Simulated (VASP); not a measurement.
# Nb in VASP: single point with PBE

Aim: the single point of Nb with PBE.

Everything below comes from runs of VASP 6.6.1. Logs are shortened: lines on timing, memory, paths and dates and some standing lists are left out, and cuts for length are marked.

**1. The cell of the first run**

The cell holds a slab with vacuum, 3 atoms: a = 2.868 Å, b = 2.868 Å, c = 20.683 Å, α = 90.00°, β = 90.00°, γ = 109.47°.

**2. Single point, PBE**

Contents of POSCAR:

```
Nb
1.0
    2.8679417328      0.0000000000      0.0000000000
   -0.9559805776      2.7039213964      0.0000000000
    0.0000000000      0.0000000000     20.6833000000
Nb
3
Direct
    0.0000000000      0.0000000000      0.3867847675
    0.5000000000      0.5000000000      0.5000000000
    0.0000000000      0.0000000000      0.6132152325
```

Contents of INCAR.step1:

```
ALGO = Normal
DIPOL = 0.5 0.5 0.500
EDIFF = 1E-6
ENCUT = 520
GGA = PE
IDIPOL = 3
ISIF = 2
ISMEAR = -1
LASPH = T
LCHARG = T
LDIPOL = T
LMAXMIX = 4
LREAL = F
LWAVE = F
NBANDS = 26
NELM = 80
PREC = Accurate
SIGMA = 0.08
```

Contents of KPOINTS.step1:

```
k-points
0
Gamma
  13 13 1
```

Contents of INCAR.step2:

```
ALGO = Normal
DIPOL = 0.5 0.5 0.500
EDIFF = 1E-6
ENCUT = 520
GGA = PE
ICHARG = 11
IDIPOL = 3
ISIF = 2
ISMEAR = -5
LASPH = T
LCHARG = F
LDIPOL = T
LMAXMIX = 4
LORBIT = 11
LREAL = F
LWAVE = F
NBANDS = 26
NEDOS = 1001
NELM = 80
PREC = Accurate
SIGMA = 0.08
```

Contents of KPOINTS.step2:

```
k-points
0
Gamma
  20 20 1
```

Potentials or basis: VASP PAW PBE potentials, release 64 (Nb_sv).

Launch:

```console
cat potpaw_PBE.64/Nb_sv/POTCAR > POTCAR
cp INCAR.step1 INCAR
cp KPOINTS.step1 KPOINTS
mpirun -np 1 vasp_std > vasp.out
cp INCAR.step2 INCAR
cp KPOINTS.step2 KPOINTS
mpirun -np 1 vasp_std > vasp.out
```

OUTCAR:

```text
EDIFF = 1E-6
   ENCUT = 520
   GGA = PE
   ICHARG = 11
   ISIF = 2
   ISMEAR = -5
   LASPH = T
   LORBIT = 11
   LREAL = F
   NELM = 80
   PREC = Accurate

 ion  position               nearest neighbor table
   1  0.000  0.000  0.387-   2 2.87   2 2.87
   2  0.500  0.500  0.500-   1 2.87   3 2.87   1 2.87   3 2.87
   3  0.000  0.000  0.613-   2 2.87   2 2.87

  LATTYP: Found a base centered orthorhombic cell.
 ALAT       =     3.3116138629
 B/A-ratio  =     1.4142135624
 C/A-ratio  =     6.2456858971

  Lattice vectors:

 A1 = (   2.8679417328,   0.0000000000,   0.0000000000)
 A2 = (  -0.9559805776,   2.7039213964,   0.0000000000)
 A3 = (   0.0000000000,   0.0000000000,  20.6833000000)

Analysis of symmetry for initial positions (statically):
=====================================================================
 Subroutine PRICEL returns:
 Original cell was already a primitive cell.

 Routine SETGRP: Setting up the symmetry group for a
 base centered orthorhombic supercell.

 Subroutine GETGRP returns: Found  8 space group operations
 (whereof  8 operations were pure point group operations)
 out of a pool of  8 trial point group operations.

The static configuration has the point symmetry D_2h.

Analysis of symmetry for dynamics (positions and initial velocities):
=====================================================================
 Subroutine PRICEL returns:
 Original cell was already a primitive cell.

 Routine SETGRP: Setting up the symmetry group for a
 base centered orthorhombic supercell.

 Subroutine GETGRP returns: Found  8 space group operations
 (whereof  8 operations were pure point group operations)
 out of a pool of  8 trial point group operations.

The dynamic configuration has the point symmetry D_2h.

 Subroutine INISYM returns: Found  8 space group operations
 (whereof  8 operations are pure point group operations),
 and found     1 'primitive' translations

----------------------------------------------------------------------------------------

                                     Primitive cell

  volume of cell :     160.3926

  direct lattice vectors                    reciprocal lattice vectors
     2.867941733  0.000000000  0.000000000     0.348682119  0.123277745  0.000000000
    -0.955980578  2.703921396  0.000000000     0.000000000  0.369833236  0.000000000
     0.000000000  0.000000000 20.683300000     0.000000000  0.000000000  0.048348184

  length of vectors
     2.867941733  2.867941733 20.683300000     0.369833236  0.369833236  0.048348184

  position of ions in fractional coordinates (direct lattice)
[... 97 lines left out ...]
   EFERMI =   0.00;   METHOD = LEGACY
   ISMEAR =    -5;   SIGMA  =   0.08  broadening in eV -4-tet -1-fermi 0-gaus
   EFERMI_NEDOS =   21; number of points for ismear=-14 and -15
   IALGO  =     38    algorithm
   IMIX   =      4    mixing-type and parameters
     AMIX     =   0.40;   BMIX     =  1.00
     AMIX_MAG =   1.60;   BMIX_MAG =  1.00
  volume/ion in A,a.u.               =      53.46       360.79
  Fermi-wavevector in a.u.,A,eV,Ry     =   1.021806  1.930933 14.205663  1.044087
  Thomas-Fermi vector in A             =   2.155450
   LORBIT       =     11    0 simple, 1 ext, 2 COOP (PROOUT), +10 PAW based schemes
   GGA     = PE    functional components
   LHFCALC =     F    Hartree Fock is set to
   AEXX    =    0.0000 exact exchange contribution
   IVDW    =     0    specifies the selected vdW correction
   LEPSILON=     F    determine dielectric tensor
   LRPA    =     F    only Hartree local field effects (RPA)
 non-spin polarized calculation
 Fermi weights with tetrahedron method with Bloechl corrections
  energy-cutoff  :      520.00
  volume of cell :      160.39
 maximum number of plane-waves:      4352
 NGX is ok and might be reduce to    24

 number of electron      39.0000000 magnetization

 dipolmoment           0.000000      0.000000     -0.000000 electrons x Angstroem

 Free energy of the ion-electron system (eV)
  ---------------------------------------------------
  ext. energy  EPLUGINS =         0.00000000
  ---------------------------------------------------
  free energy    TOTEN  =       -28.58255722 eV

  energy without entropy =      -28.58255722  energy(sigma->0) =      -28.58255722

 E-fermi :   0.9521     XC(G=0):  -5.2814

 val. band max:        0.9657377358   @ k =   0.3000   0.1000   0.0000
 cond. band min:       0.9381275213   @ k =  -0.3000   0.3000   0.0000
 fundamental gap:     -0.0276102145
 Fermi energy:         0.9520544989

 k-point     1 :       0.0000    0.0000    0.0000
  band No.  band energies     occupation
      1     -53.7332      2.00000
      2     -53.7061      2.00000
      3     -53.4585      2.00000
      4     -30.2012      2.00000
      5     -29.8552      2.00000
      6     -29.3759      2.00000
[... 685 lines left out ...]
     25       3.6967      0.00000
     26       4.0255      0.00000

 [... further k-points ...]

------------------------ aborting loop because EDIFF is reached ----------------------------------------

 vacuum level on the upper side and lower side of the slab       (xc-potential included)        -0.158        -0.158

  FORCE on cell =-STRESS in cart. coord.  units (eV):
  Direction    XX          YY          ZZ          XY          YZ          ZX
  --------------------------------------------------------------------------------------
  -------------------------------------------------------------------------------------
  Total       -4.7135387     -4.2154883     -1.9191768      0.7043497      0.0000000      0.0000000
  in kB      -47.0840097    -42.1089342    -19.1708489      7.0358193      0.0000000      0.0000000
  external PRESSURE =     -36.1212643 kB  Pullay stress =       0.0000000 kB

 VOLUME and BASIS-vectors are now :
 -----------------------------------------------------------------------------
  energy-cutoff  :      520.00
  volume of cell :      160.39
      direct lattice vectors                 reciprocal lattice vectors
     2.867941733  0.000000000  0.000000000     0.348682119  0.123277745  0.000000000
    -0.955980578  2.703921396  0.000000000     0.000000000  0.369833236  0.000000000
     0.000000000  0.000000000 20.683300000     0.000000000  0.000000000  0.048348184

 POSITION                                       TOTAL-FORCE (eV/Angst)
 -----------------------------------------------------------------------------------
      0.00000      0.00000      7.99999         0.000000     -0.000000      0.392894
      0.95598      1.35196     10.34165        -0.000000      0.000000     -0.000000
      0.00000      0.00000     12.68331         0.000000      0.000000     -0.392894
 -----------------------------------------------------------------------------------
    total drift:                               -0.000000      0.000000     -0.000000

  FREE ENERGIE OF THE ION-ELECTRON SYSTEM (eV)
  ---------------------------------------------------
  free  energy   TOTEN  =       -28.5825572245 eV

  energy  without entropy=      -28.5825572245  energy(sigma->0) =      -28.58255722

 vacuum level on the upper side and lower side of the slab         5.384         5.384

 total charge

# of ion       s       p       d       tot
------------------------------------------
    1        2.216   5.951   2.500  10.667
    2        2.219   6.012   2.439  10.669
    3        2.216   5.951   2.500  10.667
--------------------------------------------------
tot          6.651  17.914   7.439  32.003
```

OUTCAR.step1:

```text
EDIFF = 1E-6
   ENCUT = 520
   GGA = PE
   ISIF = 2
   ISMEAR = -1
   LASPH = T
   LREAL = F
   NELM = 80
[... 927 lines left out ...]
      0.95598      1.35196     10.34165         0.000000      0.000000      0.000000
      0.00000      0.00000     12.68331        -0.000000     -0.000000     -0.367908
 -----------------------------------------------------------------------------------
    total drift:                               -0.000000      0.000000     -0.000000

  FREE ENERGIE OF THE ION-ELECTRON SYSTEM (eV)
  ---------------------------------------------------
  free  energy   TOTEN  =       -28.6228477488 eV

  energy  without entropy=      -28.5316027192  energy(sigma->0) =      -28.57722523

 vacuum level on the upper side and lower side of the slab         5.383         5.383
```

OSZICAR.step1:

```text
N       E                     dE             d eps       ncg     rms          rms(c)
DAV:   1     0.408264904316E+03    0.40826E+03   -0.21783E+04  3244   0.133E+03
DAV:   2     0.761187874158E+01   -0.40065E+03   -0.39216E+03  3330   0.524E+02
DAV:   3    -0.283893775240E+02   -0.36001E+02   -0.35418E+02  4680   0.105E+02
[... 16 lines left out ...]
DAV:  20    -0.286228322191E+02   -0.66386E-05   -0.21107E-07  1920   0.517E-03    0.954E-04
DAV:  21    -0.286228422646E+02   -0.10046E-04   -0.54030E-07  2118   0.323E-03    0.673E-04
DAV:  22    -0.286228447986E+02   -0.25340E-05   -0.95579E-08  1810   0.298E-03    0.680E-04
DAV:  23    -0.286228472668E+02   -0.24682E-05   -0.13714E-07  1866   0.171E-03    0.213E-04
DAV:  24    -0.286228477488E+02   -0.48202E-06   -0.34585E-08  1652   0.157E-03
   1 F= -.28622848E+02 E0= -.28577225E+02  d E =-.912450E-01
```

It took 6.1 min on 1 thread of Intel Xeon 6975P-C (Granite Rapids), shared host; peak memory 0.5 GiB.

What came out:

```yaml
Valence_electrons_inside_the_program's_atomic_spheres: Nb 10.67
```
